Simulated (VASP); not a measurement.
## ScF3: single point with LDA

Crystal: ScF3.

```
CELL_PARAMETERS angstrom
3.81183 0.00000 0.00000
0.00000 3.81183 0.00000
0.00000 0.00000 3.91214
ATOMIC_POSITIONS crystal
Sc 0.00000 0.00000 0.00000
F 0.50000 0.00000 0.00000
F 0.00000 0.50000 0.00000
F 0.00000 0.00000 0.50000
```

This cell differs from its parent crystal: strain -0.050 along x and y, -0.025 along z.

```
Program                : VASP 6.6.1
Task                   : single point
Functional             : LDA
Potentials or basis    : VASP PAW LDA potentials, release 64 (Sc_sv, F)
Cutoff                 : 600 eV
k mesh                 : 6 × 6 × 6
Occupations            : gaussian, width 0.05 eV
Spin                   : no spin polarisation
Dipole correction      : no
Further INCAR settings : ALGO = Normal; EDIFF = 1e-06; NBANDS = 24
```

The pressure is 14.3 GPa and the band gap on the k mesh is 6.76 eV (least direct gap 7.26 eV).

Stress tensor (GPa, compression positive):
```
17.53  0.00  0.00
 0.00 17.53  0.00
 0.00  0.00  7.92
```

Levels at points of the mesh, in eV from the valence-band top:
```
           k point  band 12  band 13  band 14  band 15  band 16  band 17  band 18  band 19  band 20  band 21
(0.00, 0.00, 0.00)    -0.75    -0.75    -0.53    -0.50    -0.50     6.76     6.77     6.77     7.83     9.06
(0.50, 0.00, 0.00)    -1.52    -1.40    -0.85    -0.61    -0.49     6.83     8.01     8.02     9.11    10.47
(0.50, 0.50, 0.00)    -1.61    -1.04    -1.00    -1.00    -0.13     8.08     8.08     8.91     9.83    12.25
(0.00, 0.00, 0.50)    -1.21    -1.21    -1.02    -0.69    -0.69     6.80     7.85     7.85     9.29    10.38
(0.50, 0.00, 0.50)    -1.34    -1.31    -1.17    -1.15    -0.01     7.91     8.05     8.78    10.07    12.23
(0.50, 0.50, 0.50)    -2.77    -2.77    -0.13     0.00     0.00     8.87     8.87     8.98    11.60    12.24
```

Wall time 53 s on 1 thread of Intel Xeon 8481C, on a shared host, peak memory 0.19 GiB.

Caveat: the cell differs from its parent crystal (strain -0.050 along x and y, -0.025 along z); the stress differs along the axes, from 8 to 18 GPa. A k mesh can miss the band edges.
